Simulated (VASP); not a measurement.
Write the native input for VASP 6.6.1 that does the following.

```yaml
Task: single point
Functional: PBE
Potentials_or_basis: VASP PAW PBE potentials, release 64 (Ba_sv)
Cutoff: 520 eV
k_mesh: 18 × 18 × 18
Occupations: gaussian, width 0.15 eV
Spin: no spin polarisation
Dipole_correction: no
Further_INCAR_settings: ALGO = Fast; EDIFF = 1e-07; NBANDS = 11
```

The structure of Ba lies in POSCAR:

```
Ba
1.0
   -2.2046139464      2.5195587959      2.5195587959
    2.5195587959     -2.2046139464      2.5195587959
    2.5195587959      2.5195587959     -2.2046139464
Ba
1
Direct
    0.0000000000      0.0000000000      0.0000000000
```

This cell differs from its parent crystal: ratio of the length along [111] to the lengths across it x 1.2, volume and fractional coordinates fixed.

The input as run:

INCAR

```
  PREC = Accurate
  ENCUT = 520
  EDIFF = 1E-7
  ISMEAR = 0
  SIGMA = 0.15
  LREAL = False
  LASPH = True
  NELM = 80
  ALGO = Fast
  ISIF = 2
  LWAVE = False
  LCHARG = True
  GGA = PE
  LELF = True
  LVHAR = True
  NBANDS = 11
```

KPOINTS

```
Automatic mesh
0
Gamma
  18 18 18
```

Potentials or basis: VASP PAW PBE potentials, release 64 (Ba_sv).

Launch:

```console
$ cat potpaw_PBE.64/Ba_sv/POTCAR > POTCAR
$ mpirun -np 1 vasp_std > vasp.out
```

Results of the run:

```json
{
  "Pressure": "0.1 GPa",
  "Band gap on the k mesh": "zero (bands 5 and 6 overlap by 0.75 eV)"
}
```

Caveat: spin-orbit coupling is left out, which moves the levels of the heavy elements.

It took 100 s on 1 thread of Intel(R) Xeon(R) 6975P-C (Granite Rapids), on a shared host, peak memory 0.49 GiB.
